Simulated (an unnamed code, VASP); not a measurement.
**Two plane-wave programs on MgO**

```
Mg O
1.0
     4.16071    0.00000    0.00000
     0.00000   -4.16071    0.00000
     0.00000    0.00000   -4.16071
Mg O
4 4
Direct
  0.96465 0.03535 0.02500
  0.50000 0.50000 0.00000
  0.50000 0.00000 0.50000
  0.00000 0.50000 0.50000
  0.50000 0.00000 0.00000
  0.00000 0.50000 0.00000
  0.00000 0.00000 0.50000
  0.50000 0.50000 0.50000
```

Alike in both runs: task single point; functional LDA; k mesh 6 × 6 × 6; occupations gaussian, width 0.05 eV; no spin polarisation.

```csv
,VASP,unnamed code
version,VASP 6.6.1,unnamed code
potentials or method,"VASP PAW LDA potentials, release 64 (Mg_sv, O)","scalar-relativistic, plane waves, PAW"
plane-wave cutoff (eV),840,420
valence electrons in the cell,64,64
```

The unnamed code gave:

```
gap on the k mesh at the Fermi level (eV)                     : 5.01
least direct gap on the mesh (eV)                             : 5.01
pressure (GPa)                                                : 1.7
traceless stress, the component that is largest in VASP (GPa) : -0.67
rms of the force components (eV/Å)                            : 0.573
```

Task: What did VASP give for the same quantities?

Result: gap on the k mesh at the Fermi level (eV): 5.02; least direct gap on the mesh (eV): 5.02; pressure (GPa): 2.2; traceless stress, the component that is largest in VASP (GPa): -0.69; rms of the force components (eV/Å): 0.588.

The unnamed code warns that its potentials were made for another functional, while VASP's fit it. LDA's correlation is that of Perdew and Zunger in VASP and of Perdew and Wang (1992) in the unnamed code. Atom by atom the forces differ by 0.017 eV/Å (rms over components).

Time and hardware:

|  | VASP | unnamed code |
| --- | --- | --- |
| wall time | not given | 22 s |
| run on | 1 core | 2 threads |
| processor | Intel Xeon Platinum 8259CL (Skylake/Cascade Lake) | Arm Neoverse N1 |
| launch command | `mpirun -np 1 vasp_std > vasp.out` | `dft run input.yaml --threads 2 --pin off --max-ram 4096MiB --backend cpu --events-out ev --progress --plain --runs-dir out` |

Each time is that of a single run on a host shared with other jobs, which can slow it. A run may also have computed things that aren't shown. The unnamed code was a development build.
